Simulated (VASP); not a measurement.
# LaWO4 (P1) in VASP: a series of runs

Runs on LaWO4. Level: PBE. Tasks: single point.

Program: VASP 6.6.1. These are calculated values, not measurements. Logs are shortened: lines on timing, memory, paths and dates and some standing lists are left out, and cuts for length are marked.

### 1 The cell of the first run

The typed cell holds 12 atoms: a = 5.566 Å, b = 5.569 Å, c = 7.301 Å, α = 67.56°, β = 67.59°, γ = 89.99°.

### 2 Single point, PBE

INCAR reads:

```
SYSTEM = LaWO4
ALGO     = Normal         ! electronic algorithm
EDIFF    = 1E-7           ! SCF threshold, eV
ENCUT    = 520            ! plane-wave cutoff, eV
GGA      = PE             ! functional
ISIF     = 2              ! what is computed and relaxed
ISMEAR   = 0              ! smearing method
LASPH    = .TRUE.         ! aspherical terms in the spheres
LCHARG   = .FALSE.        ! write CHGCAR
LREAL    = .FALSE.        ! projectors in reciprocal space
LWAVE    = .FALSE.        ! write WAVECAR
NBANDS   = 61             ! bands
NELM     = 100            ! most SCF steps
PREC     = Accurate       ! precision mode
SIGMA    = 0.1            ! smearing width, eV
```

KPOINTS reads:

```
k-points
0
G
  3 3 3
  0 0 0
```

POSCAR reads:

```
LaWO4
1.0
    0.0005830000      5.5662100000      0.0002200000
    5.5688450000      0.0005830000     -0.0010490000
    2.7858720000      2.7831540000     -6.1477960000
W La O
2 2 8
Direct
    0.3772635181      0.1270860289      0.7478723570
    0.6295923638      0.8777393818      0.2477606221
    0.8699213951      0.6276461432      0.7420293357
    0.1236010956      0.3857867963      0.2540974850
    0.2215207119      0.3629872975      0.5733184642
    0.8283284125      0.2276059721      0.0965018152
    0.7024798798      0.0308129318      0.5833365686
    0.5476983261      0.7105584938      0.1110124861
    0.7570651872      0.6203687518      0.4270419493
    0.1324238774      0.8226916469      0.9187904299
    0.2874352557      0.9479237009      0.4083508730
    0.4033664163      0.3091927327      0.9061343931
```

Potentials or basis: VASP PAW PBE potentials, release 64 (W_sv, La, O).

Launch:

```console
$ cat potpaw_PBE.64/W_sv/POTCAR potpaw_PBE.64/La/POTCAR potpaw_PBE.64/O/POTCAR > POTCAR
$ mpirun -np 1 vasp_std > vasp.out
```

OUTCAR:

```text
SYSTEM = LaWO4
   EDIFF = 1E-7
   ENCUT = 520
   GGA = PE
   ISIF = 2
   ISMEAR = 0
   LASPH = .TRUE.
   LREAL = .FALSE.
   NELM = 100
   PREC = Accurate

 ion  position               nearest neighbor table
   1  0.377  0.127  0.748-  10 1.84  12 1.85   5 1.91   7 1.96
   2  0.630  0.878  0.248-   8 1.77   9 1.88   6 1.91  11 1.95
   3  0.870  0.628  0.742-   7 2.47   6 2.62   9 2.62  11 2.62   5 2.66  12 2.71  10 2.74   8 2.82

   4  0.124  0.386  0.254-   5 2.55   8 2.57  11 2.59   9 2.60  12 2.62   6 2.65   7 2.69  10 2.70

   5  0.222  0.363  0.573-   1 1.91   4 2.55   3 2.66
   6  0.828  0.228  0.097-   2 1.91   3 2.62   4 2.65
   7  0.702  0.031  0.583-   1 1.96   3 2.47   4 2.69
   8  0.548  0.711  0.111-   2 1.77   4 2.57   3 2.82
   9  0.757  0.620  0.427-   2 1.88   4 2.60   3 2.62
  10  0.132  0.823  0.919-   1 1.84   4 2.70   3 2.74
  11  0.287  0.948  0.408-   2 1.95   4 2.59   3 2.62
  12  0.403  0.309  0.906-   1 1.85   4 2.62   3 2.71

  LATTYP: Found a triclinic cell.
 ALAT       =     5.5688451293
 B/A-ratio  =     1.4140270500
 C/A-ratio  =     1.3106199482
 COS(alpha) =     0.0000778683
 COS(beta)  =     0.3811016785
 COS(gamma) =     0.7073480823

  Lattice vectors:

 A1 = (   5.5688450000,   0.0005830000,  -0.0010490000)
 A2 = (   5.5694280000,   5.5667930000,  -0.0008290000)
 A3 = (   2.7829730000,  -2.7825710000,   6.1467470000)

Analysis of symmetry for initial positions (statically):
=====================================================================
 Subroutine PRICEL returns:
 Original cell was already a primitive cell.

 Routine SETGRP: Setting up the symmetry group for a
 triclinic supercell.

 Subroutine GETGRP returns: Found  1 space group operations
 (whereof  1 operations were pure point group operations)
 out of a pool of  2 trial point group operations.

The static configuration has the point symmetry C_1 .

Analysis of symmetry for dynamics (positions and initial velocities):
=====================================================================
 Subroutine PRICEL returns:
 Original cell was already a primitive cell.

 Routine SETGRP: Setting up the symmetry group for a
 triclinic supercell.

 Subroutine GETGRP returns: Found  1 space group operations
 (whereof  1 operations were pure point group operations)
 out of a pool of  2 trial point group operations.

The dynamic configuration has the point symmetry C_1 .

 Subroutine INISYM returns: Found  1 space group operations
 (whereof  1 operations are pure point group operations),
 and found     1 'primitive' translations

----------------------------------------------------------------------------------------

                                     Primitive cell

  volume of cell :     190.5526

  direct lattice vectors                    reciprocal lattice vectors
     0.000583000  5.566210000  0.000220000    -0.000003488  0.179652243  0.081328356
     5.568845000  0.000583000 -0.001049000     0.179585779 -0.000022026  0.081369273
     2.785872000  2.783154000 -6.147796000    -0.000030643  0.000006433 -0.162670893

  length of vectors
     5.566210035  5.568845129  7.300850954     0.197203524  0.197159862  0.162670896

  position of ions in fractional coordinates (direct lattice)
     0.377263518  0.127086029  0.747872357
     0.629592364  0.877739382  0.247760622
     0.869921395  0.627646143  0.742029336
     0.123601096  0.385786796  0.254097485
     0.221520712  0.362987297  0.573318464
     0.828328412  0.227605972  0.096501815
     0.702479880  0.030812932  0.583336569
     0.547698326  0.710558494  0.111012486
     0.757065187  0.620368752  0.427041949
     0.132423877  0.822691647  0.918790430
     0.287435256  0.947923701  0.408350873
     0.403366416  0.309192733  0.906134393

  ion indices of the primitive-cell ions
   primitive index   ion index
                 1           1
                 2           2
                 3           3
                 4           4
                 5           5
                 6           6
                 7           7
                 8           8
                 9           9
                10          10
                11          11
                12          12

----------------------------------------------------------------------------------------

 KPOINTS: k-points

Automatic generation of k-mesh.
 Grid dimensions read from file:
 generate k-points for:    3    3    3

 Generating k-lattice:

  Cartesian coordinates                     Fractional coordinates (reciprocal lattice)
    -0.000001163  0.059884081  0.027109452     0.333333333  0.000000000  0.000000000
     0.059861926 -0.000007342  0.027123091     0.000000000  0.333333333  0.000000000
    -0.000010214  0.000002144 -0.054223631     0.000000000  0.000000000  0.333333333

  Length of vectors
     0.065734508  0.065719954  0.054223632

  Shift w.r.t. Gamma in fractional coordinates (k-lattice)
     0.000000000  0.000000000  0.000000000

 Subroutine IBZKPT returns following result:
 ===========================================

 Found     14 irreducible k-points:

 Following reciprocal coordinates:
            Coordinates               Weight
  0.000000  0.000000  0.000000      1.000000
  0.333333  0.000000  0.000000      2.000000
  0.000000  0.333333  0.000000      2.000000
  0.333333  0.333333 -0.000000      2.000000
 -0.333333  0.333333 -0.000000      2.000000
 -0.000000  0.000000  0.333333      2.000000
  0.333333 -0.000000  0.333333      2.000000
 -0.333333  0.000000  0.333333      2.000000
  0.000000  0.333333  0.333333      2.000000
  0.333333  0.333333  0.333333      2.000000
 -0.333333  0.333333  0.333333      2.000000
  0.000000 -0.333333  0.333333      2.000000
  0.333333 -0.333333  0.333333      2.000000
 -0.333333 -0.333333  0.333333      2.000000
   k-points           NKPTS =     14   k-points in BZ     NKDIM =     14   number of bands    NBANDS=     61
   number of dos      NEDOS =    301   number of ions     NIONS =     12
   total plane-waves  NPLWV =  95256
   dimension x,y,z NGX =    42 NGY =   42 NGZ =   54
   dimension x,y,z NGXF=    84 NGYF=   84 NGZF=  108
   ions per type =               2   2   8
   NGX,Y,Z   is equivalent  to a cutoff of  12.54, 12.54, 12.30 a.u.
   NGXF,Y,Z  is equivalent  to a cutoff of  25.09, 25.08, 24.59 a.u.
 SYSTEM =  LaWO4
   PREC   = accura    normal or accurate (medium, high low for compatibility)
   ISTART =      0    job   : 0-new  1-cont  2-samecut
   ICHARG =      2    charge: 1-file 2-atom 10-const
   ISPIN  =      1    spin polarized calculation?
   LNONCOLLINEAR =      F non collinear calculations
   LSORBIT =      F    spin-orbit coupling
   LASPH  =      T    aspherical Exc in radial PAW
   ENCUT  =  520.0 eV  38.22 Ry    6.18 a.u.  10.35 10.35 13.57*2*pi/ulx,y,z
   NELM   =    100;   NELMIN=  2; NELMDL= -5     # of ELM steps
   EDIFF  = 0.1E-06   stopping-criterion for ELM
   LREAL  =      F    real-space projection
   EDIFFG = 0.1E-05   stopping-criterion for IOM
   NSW    =      0    number of steps for IOM
   IBRION =     -1    ionic relax: 0-MD 1-quasi-New 2-CG
   NFREE  =      0    steps in history (QN), initial steepest desc. (CG)
   ISIF   =      2    stress and relaxation
   ISYM   =      2    0-nonsym 1-usesym 2-fastsym
   POTIM  = 0.5000    time-step for ionic-motion
   TEBEG  =    0.0;   TEEND  =   0.0 temperature during run
   PSTRESS=    0.0 pullay stress
   NELECT =      98.0000    total number of electrons
   NUPDOWN=      -1.0000    fix difference up-down
   EMIN   =  10.00;   EMAX   =-10.00  energy-range for DOS
   EFERMI =   0.00;   METHOD = LEGACY
   ISMEAR =     0;   SIGMA  =   0.10  broadening in eV -4-tet -1-fermi 0-gaus
   EFERMI_NEDOS =   21; number of points for ismear=-14 and -15
   IALGO  =     38    algorithm
   IMIX   =      4    mixing-type and parameters
     AMIX     =   0.40;   BMIX     =  1.00
     AMIX_MAG =   1.60;   BMIX_MAG =  1.00
  volume/ion in A,a.u.               =      15.88       107.16
  Fermi-wavevector in a.u.,A,eV,Ry     =   1.311632  2.478624 23.407160  1.720378
  Thomas-Fermi vector in A             =   2.442080
   LORBIT       =      0    0 simple, 1 ext, 2 COOP (PROOUT), +10 PAW based schemes
   GGA     = PE    functional components
   LHFCALC =     F    Hartree Fock is set to
   AEXX    =    0.0000 exact exchange contribution
   IVDW    =     0    specifies the selected vdW correction
   LEPSILON=     F    determine dielectric tensor
   LRPA    =     F    only Hartree local field effects (RPA)
 non-spin polarized calculation
 Gauss-broadening in eV      SIGMA  =   0.10
  energy-cutoff  :      520.00
  volume of cell :      190.55
 maximum number of plane-waves:      5151
 NGX is ok and might be reduce to    42
   NGX = 21   NGY = 21   NGZ = 27

 number of electron      97.9999992 magnetization

 Free energy of the ion-electron system (eV)
  ---------------------------------------------------
  ext. energy  EPLUGINS =         0.00000000
  ---------------------------------------------------
  free energy    TOTEN  =      -105.75087260 eV

  energy without entropy =     -105.68484427  energy(sigma->0) =     -105.71785843

 E-fermi :   7.1638     XC(G=0): -10.0464

 val. band max:        7.1614449248   @ k =   0.0000   0.3333   0.0000
 cond. band min:       7.1933679601   @ k =  -0.3333  -0.3333   0.3333
 fundamental gap:      0.0319230353
 Fermi energy:         7.1637549549

 k-point     1 :       0.0000    0.0000    0.0000
  band No.  band energies     occupation
      1     -69.8040      2.00000
      2     -69.7849      2.00000
      3     -34.3414      2.00000
      4     -34.2612      2.00000
      5     -34.1193      2.00000
      6     -34.0351      2.00000
[... 885 lines left out ...]
     60       8.1738      0.00000
     61       8.2263      0.00000

------------------------ aborting loop because EDIFF is reached ----------------------------------------

  FORCE on cell =-STRESS in cart. coord.  units (eV):
  Direction    XX          YY          ZZ          XY          YZ          ZX
  --------------------------------------------------------------------------------------
  -------------------------------------------------------------------------------------
  Total       -7.4736176    -10.4733105    -11.6098666      4.0735998     -1.7878020     -1.8519235
  in kB      -62.8386136    -88.0602065    -97.6164368     34.2510653    -15.0319435    -15.5710809
  external PRESSURE =     -82.8384190 kB  Pullay stress =       0.0000000 kB

 VOLUME and BASIS-vectors are now :
 -----------------------------------------------------------------------------
  energy-cutoff  :      520.00
  volume of cell :      190.55
      direct lattice vectors                 reciprocal lattice vectors
     0.000583000  5.566210000  0.000220000    -0.000003488  0.179652243  0.081328356
     5.568845000  0.000583000 -0.001049000     0.179585779 -0.000022026  0.081369273
     2.785872000  2.783154000 -6.147796000    -0.000030643  0.000006433 -0.162670893

 POSITION                                       TOTAL-FORCE (eV/Angst)
 -----------------------------------------------------------------------------------
      2.79142      4.18145     -4.59782         0.657076     -0.000720      2.078989
      5.57859      4.19451     -1.52396         3.141294      0.074866     -2.127504
      5.56297      6.90771     -4.56231        -0.057598      0.297956      0.154437
      2.85634      1.39541     -1.56252        -0.526180     -0.216570     -0.251997
      3.61874      2.82888     -3.52498        -0.406112      0.111124     -0.944206
      1.53683      4.87936     -0.59333        -0.733623     -0.149460     -0.448408
      1.79710      5.53368     -3.58611         0.784083     -0.653865     -1.108226
      4.26658      3.35798     -0.68311        -1.851555     -1.338211      1.636526
      4.64486      5.40287     -2.62585         0.002638      0.754652      0.454778
      7.14115      3.29471     -5.64937        -0.652991     -0.210563     -0.240662
      6.41662      2.73698     -2.51139        -0.461796      0.650199      0.772005
      4.24646      4.76731     -5.57096         0.104764      0.680593      0.024270
 -----------------------------------------------------------------------------------
    total drift:                                0.000008     -0.000150     -0.000284

  FREE ENERGIE OF THE ION-ELECTRON SYSTEM (eV)
  ---------------------------------------------------
  free  energy   TOTEN  =      -105.7508725976 eV

  energy  without entropy=     -105.6848442710  energy(sigma->0) =     -105.71785843
```

Run time: 5.5 min. Hardware: 1 thread of AMD EPYC 7R13 (Zen 3), shared host; peak memory 0.36 GiB.

Results:

```
Free energy            : -105.7509 eV
Pressure               : -8.3 GPa
Largest force          : 3.795 eV/Å
Band gap on the k mesh : zero (band 49 reaches 7.23 eV, above the bottom of band 50 at 7.11 eV)
```

Forces on the atoms (eV/Å):
```
W    0.657 -0.001  2.079
W    3.141  0.075 -2.128
La  -0.058  0.298  0.154
La  -0.526 -0.217 -0.252
O   -0.406  0.111 -0.944
O   -0.734 -0.149 -0.448
O    0.784 -0.654 -1.108
O   -1.852 -1.338  1.637
O    0.003  0.755  0.455
O   -0.653 -0.211 -0.241
O   -0.462  0.650  0.772
O    0.105  0.681  0.024
```

Stress tensor (GPa, compression positive):
```
-6.28  3.43 -1.56
 3.43 -8.81 -1.50
-1.56 -1.50 -9.76
```

Levels at points of the mesh, in eV from the Fermi level:
```
           k point  band 47  band 48  band 49  band 50  band 51  band 52
(0.00, 0.00, 0.00)    -4.12    -3.86    -0.01     0.15     0.20     0.31
```

Caveat: the k points lie up to 0.41 Å⁻¹ apart; spin-orbit coupling is left out, which moves the levels of the heavy elements; forces of over 1 eV/Å act on the atoms, so gaps and moduli don't describe the material at rest.

(Part 1 of 2 ends here.)
